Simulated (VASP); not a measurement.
# GaN in VASP: single point with PBE+D3(BJ)

Aim: the single point of GaN with PBE+D3(BJ).

Program: VASP 6.6.1. These are calculated values, not measurements. Logs are shortened: lines on timing, memory, paths and dates and some standing lists are left out, and cuts for length are marked.

## 1. The cell of the first run

The cell holds a slab with vacuum, 4 atoms: a = 3.207 Å, b = 3.207 Å, c = 17.500 Å, α = 90.00°, β = 90.00°, γ = 120.00°.

## 2. Single point, PBE+D3(BJ) (layers slid over each other)

Contents of INCAR:

```
ALGO = Normal
DIPOL = 0.5 0.5 0.374
EDIFF = 1E-6
ENCUT = 520
GGA = PE
GGA_COMPAT = F
IDIPOL = 3
ISIF = 2
ISMEAR = 0
IVDW = 12
LASPH = T
LCHARG = F
LDIPOL = T
LREAL = F
LWAVE = F
NBANDS = 26
NELM = 120
NELMDL = -8
PREC = Accurate
SIGMA = 0.05
```

Contents of KPOINTS:

```
k-points
0
Gamma
  9 9 1
```

Contents of POSCAR:

```
GaN
1.0
    3.2065728721      0.0000000000      0.0000000000
   -1.6032864360      2.7769735663      0.0000000000
    0.0000000000      0.0000000000     17.5000000000
Ga N
2 2
Direct
    0.3333333333      0.6666666667      0.2571428571
    0.3333333333      1.1666666667      0.4914285714
    0.6666666667      0.3333333333      0.2571428571
    0.6666666667      0.8333333333      0.4914285714
```

Potentials or basis: VASP PAW PBE potentials, release 64 (Ga_d, N).

Launch:

```console
$ cat potpaw_PBE.64/Ga_d/POTCAR potpaw_PBE.64/N/POTCAR > POTCAR
$ mpirun -np 1 vasp_std > vasp.out
```

OUTCAR:

```text
EDIFF = 1E-6
   ENCUT = 520
   GGA = PE
   ISIF = 2
   ISMEAR = 0
   IVDW = 12
   LASPH = T
   LREAL = F
   NELM = 120
   NELMDL = -8
   PREC = Accurate
 IVDW          = 12

 ion  position               nearest neighbor table
   1  0.333  0.667  0.257-   3 1.85   3 1.85   3 1.85
   2  0.333  0.167  0.491-   4 1.85   4 1.85   4 1.85
   3  0.667  0.333  0.257-   1 1.85   1 1.85   1 1.85
   4  0.667  0.833  0.491-   2 1.85   2 1.85   2 1.85

  LATTYP: Found a hexagonal cell.
 ALAT       =     3.2065728721
 C/A-ratio  =     5.4575400897

  Lattice vectors:

 A1 = (   3.2065728721,   0.0000000000,   0.0000000000)
 A2 = (  -1.6032864360,   2.7769735663,   0.0000000000)
 A3 = (   0.0000000000,   0.0000000000,  17.5000000000)

Analysis of symmetry for initial positions (statically):
=====================================================================
 Subroutine PRICEL returns:
 Original cell was already a primitive cell.

 Routine SETGRP: Setting up the symmetry group for a
 hexagonal supercell.

 Subroutine GETGRP returns: Found  4 space group operations
 (whereof  2 operations were pure point group operations)
 out of a pool of 24 trial point group operations.

The static configuration has the point symmetry C_1h.
 The point group associated with its full space group is C_2v.

Analysis of symmetry for dynamics (positions and initial velocities):
=====================================================================
 Subroutine PRICEL returns:
 Original cell was already a primitive cell.

 Routine SETGRP: Setting up the symmetry group for a
 hexagonal supercell.

 Subroutine GETGRP returns: Found  4 space group operations
 (whereof  2 operations were pure point group operations)
 out of a pool of 24 trial point group operations.

The dynamic configuration has the point symmetry C_1h.
 The point group associated with its full space group is C_2v.

 Subroutine INISYM returns: Found  4 space group operations
 (whereof  2 operations are pure point group operations),
 and found     1 'primitive' translations

----------------------------------------------------------------------------------------

                                     Primitive cell

  volume of cell :     155.8299

  direct lattice vectors                    reciprocal lattice vectors
     3.206572872  0.000000000  0.000000000     0.311859434  0.180052128  0.000000000
    -1.603286436  2.776973566  0.000000000     0.000000000  0.360104256  0.000000000
     0.000000000  0.000000000 17.500000000     0.000000000  0.000000000  0.057142857

  length of vectors
     3.206572872  3.206572872 17.500000000     0.360104256  0.360104256  0.057142857

  position of ions in fractional coordinates (direct lattice)
     0.333333333  0.666666667  0.257142857
     0.333333333  0.166666667  0.491428571
     0.666666667  0.333333333  0.257142857
     0.666666667  0.833333333  0.491428571

  ion indices of the primitive-cell ions
   primitive index   ion index
                 1           1
                 2           2
                 3           3
                 4           4

----------------------------------------------------------------------------------------

 KPOINTS: k-points

Automatic generation of k-mesh.
 Grid dimensions read from file:
 generate k-points for:    9    9    1

 Generating k-lattice:

  Cartesian coordinates                     Fractional coordinates (reciprocal lattice)
     0.034651048  0.020005792  0.000000000     0.111111111 -0.000000000  0.000000000
     0.000000000  0.040011584  0.000000000     0.000000000  0.111111111  0.000000000
     0.000000000  0.000000000  0.057142857     0.000000000  0.000000000  1.000000000

  Length of vectors
     0.040011584  0.040011584  0.057142857

  Shift w.r.t. Gamma in fractional coordinates (k-lattice)
     0.000000000  0.000000000  0.000000000

 Subroutine IBZKPT returns following result:
 ===========================================

 Found     25 irreducible k-points:

 Following reciprocal coordinates:
            Coordinates               Weight
  0.000000  0.000000  0.000000      1.000000
  0.111111  0.000000  0.000000      2.000000
  0.000000  0.111111  0.000000      4.000000
  0.222222  0.000000  0.000000      2.000000
  0.000000  0.222222  0.000000      4.000000
  0.333333  0.000000  0.000000      2.000000
[... 16 lines left out ...]
 -0.222222 -0.444444  0.000000      4.000000
  0.444444  0.333333  0.000000      4.000000
   k-points           NKPTS =     25   k-points in BZ     NKDIM =     25   number of bands    NBANDS=     26
   number of dos      NEDOS =    301   number of ions     NIONS =      4
   total plane-waves  NPLWV =  80640
   dimension x,y,z NGX =    24 NGY =   24 NGZ =  140
   dimension x,y,z NGXF=    48 NGYF=   48 NGZF=  280
   ions per type =               2   2
   NGX,Y,Z   is equivalent  to a cutoff of  12.44, 12.44, 13.30 a.u.
   NGXF,Y,Z  is equivalent  to a cutoff of  24.89, 24.89, 26.60 a.u.
 SYSTEM =  unknown system
   PREC   = accura    normal or accurate (medium, high low for compatibility)
   ISTART =      0    job   : 0-new  1-cont  2-samecut
   ICHARG =      2    charge: 1-file 2-atom 10-const
   ISPIN  =      1    spin polarized calculation?
   LNONCOLLINEAR =      F non collinear calculations
   LSORBIT =      F    spin-orbit coupling
   LASPH  =      T    aspherical Exc in radial PAW
   ENCUT  =  520.0 eV  38.22 Ry    6.18 a.u.   5.96  5.96 32.54*2*pi/ulx,y,z
   NELM   =    120;   NELMIN=  2; NELMDL= -8     # of ELM steps
   EDIFF  = 0.1E-05   stopping-criterion for ELM
   LREAL  =      F    real-space projection
   EDIFFG = 0.1E-04   stopping-criterion for IOM
   NSW    =      0    number of steps for IOM
   IBRION =     -1    ionic relax: 0-MD 1-quasi-New 2-CG
   NFREE  =      0    steps in history (QN), initial steepest desc. (CG)
   ISIF   =      2    stress and relaxation
   ISYM   =      2    0-nonsym 1-usesym 2-fastsym
   POTIM  = 0.5000    time-step for ionic-motion
   TEBEG  =    0.0;   TEEND  =   0.0 temperature during run
   PSTRESS=    0.0 pullay stress
   NELECT =      36.0000    total number of electrons
   NUPDOWN=      -1.0000    fix difference up-down
   EMIN   =  10.00;   EMAX   =-10.00  energy-range for DOS
   EFERMI =   0.00;   METHOD = LEGACY
   ISMEAR =     0;   SIGMA  =   0.05  broadening in eV -4-tet -1-fermi 0-gaus
   EFERMI_NEDOS =   21; number of points for ismear=-14 and -15
   IALGO  =     38    algorithm
   IMIX   =      4    mixing-type and parameters
     AMIX     =   0.40;   BMIX     =  1.00
     AMIX_MAG =   1.60;   BMIX_MAG =  1.00
  volume/ion in A,a.u.               =      38.96       262.90
  Fermi-wavevector in a.u.,A,eV,Ry     =   1.004520  1.898268 13.729107  1.009061
  Thomas-Fermi vector in A             =   2.137141
   LORBIT       =      0    0 simple, 1 ext, 2 COOP (PROOUT), +10 PAW based schemes
   GGA     = PE    functional components
   LHFCALC =     F    Hartree Fock is set to
   AEXX    =    0.0000 exact exchange contribution
   IVDW    =    12    specifies the selected vdW correction
   LEPSILON=     F    determine dielectric tensor
   LRPA    =     F    only Hartree local field effects (RPA)
 non-spin polarized calculation
 Gauss-broadening in eV      SIGMA  =   0.05
  energy-cutoff  :      520.00
  volume of cell :      155.83
 maximum number of plane-waves:      4254
   NGX = 11   NGY = 11   NGZ = 65

 dipolmoment           0.000000      0.000000      0.000056 electrons x Angstroem

 number of electron      35.9999985 magnetization

 dipolmoment           0.000000      0.000000     -0.000006 electrons x Angstroem

 Free energy of the ion-electron system (eV)
  ---------------------------------------------------
  ext. energy  EPLUGINS =         0.00000000
  ---------------------------------------------------
  free energy    TOTEN  =       -22.92572674 eV

  energy without entropy =      -22.92572674  energy(sigma->0) =      -22.92572674

 E-fermi :  -2.0532     XC(G=0):  -4.5585

 val. band max:       -2.2673390684   @ k =   0.3333   0.3333   0.0000
 cond. band min:      -0.4053982125   @ k =   0.0000   0.0000   0.0000
 fundamental gap:      1.8619408558
 Fermi energy:        -2.0532124072

 k-point     1 :       0.0000    0.0000    0.0000
  band No.  band energies     occupation
      1     -17.5860      2.00000
      2     -17.5705      2.00000
      3     -15.6506      2.00000
      4     -15.6506      2.00000
      5     -15.6505      2.00000
      6     -15.6502      2.00000
[... 18 lines left out ...]
     25       5.2735      0.00000
     26       7.3730      0.00000

 k-point     2 :       0.1111    0.0000    0.0000
  band No.  band energies     occupation
      1     -17.4931      2.00000
      2     -17.4789      2.00000
      3     -15.6566      2.00000
      4     -15.6561      2.00000
      5     -15.6161      2.00000
      6     -15.6158      2.00000
[... 18 lines left out ...]
     25       5.3307      0.00000
     26       7.6151      0.00000

 k-point     3 :       0.0000    0.1111    0.0000
  band No.  band energies     occupation
      1     -17.4930      2.00000
      2     -17.4789      2.00000
      3     -15.6563      2.00000
      4     -15.6562      2.00000
      5     -15.6161      2.00000
      6     -15.6160      2.00000
[... 572 lines left out ...]
 k-point    23 :      -0.2222   -0.4444    0.0000
  band No.  band energies     occupation
      1     -16.8793      2.00000
      2     -16.8791      2.00000
      3     -15.6228      2.00000
      4     -15.6227      2.00000
      5     -15.5149      2.00000
      6     -15.5146      2.00000
[... 18 lines left out ...]
     25       7.1283      0.00000
     26       7.3957      0.00000

 k-point    24 :       0.4444    0.3333    0.0000
  band No.  band energies     occupation
      1     -16.8806      2.00000
      2     -16.8779      2.00000
      3     -15.6232      2.00000
      4     -15.6223      2.00000
      5     -15.5150      2.00000
      6     -15.5143      2.00000
[... 18 lines left out ...]
     25       6.9661      0.00000
     26       7.5657      0.00000

 [... further k-points ...]

------------------------ aborting loop because EDIFF is reached ----------------------------------------

 vacuum level on the upper side and lower side of the slab       (xc-potential included)        -0.194        -0.198

 Edisp (eV)   -0.47283

 E8    (eV) :    -0.1958

  FORCE on cell =-STRESS in cart. coord.  units (eV):
  Direction    XX          YY          ZZ          XY          YZ          ZX
  --------------------------------------------------------------------------------------
  -------------------------------------------------------------------------------------
  Total      -0.20252    -0.14224    -0.41587    -0.05221     0.00000     0.00000
  in kB      -2.08220    -1.46242    -4.27583    -0.53675     0.00000     0.00000
  external pressure =       -2.61 kB  Pullay stress =        0.00 kB

 VOLUME and BASIS-vectors are now :
 -----------------------------------------------------------------------------
  energy-cutoff  :      520.00
  volume of cell :      155.83
      direct lattice vectors                 reciprocal lattice vectors
     3.206572872  0.000000000  0.000000000     0.311859434  0.180052128  0.000000000
    -1.603286436  2.776973566  0.000000000     0.000000000  0.360104256  0.000000000
     0.000000000  0.000000000 17.500000000     0.000000000  0.000000000  0.057142857

 POSITION                                       TOTAL-FORCE (eV/Angst)
 -----------------------------------------------------------------------------------
     -0.00000      1.85132      4.50000         0.010417      0.006014      0.085011
      0.80164      0.46283      8.60000         0.010417      0.006014     -0.085011
      1.60329      0.92566      4.50000        -0.010417     -0.006014      0.009800
      0.80164      2.31414      8.60000        -0.010417     -0.006014     -0.009800
 -----------------------------------------------------------------------------------
    total drift:                                0.000194      0.000098     -0.000262

  FREE ENERGIE OF THE ION-ELECTRON SYSTEM (eV)
  ---------------------------------------------------
  free  energy   TOTEN  =       -23.3985533941 eV

  energy  without entropy=      -23.3985533941  energy(sigma->0) =      -23.39855339

 vacuum level on the upper side and lower side of the slab         2.869         2.867
```

Wall time 4.8 min (1 thread of Intel Xeon 8259CL, shared host); peak memory 0.31 GiB.

What came out:

```yaml
Free_energy: -23.3986 eV
Largest_force: 0.086 eV/Å
Band_gap_on_the_k_mesh: 1.86 eV (least direct gap 2.18 eV)
Dispersion_energy_per_atom: -0.118 eV
```

Forces in eV/Å, atoms in the order of the input:
```
Ga   0.010  0.006  0.085
Ga   0.010  0.006 -0.085
N   -0.010 -0.006  0.010
N   -0.010 -0.006 -0.010
```

Caveat: the cell differs from its parent crystal (layers slid over each other).
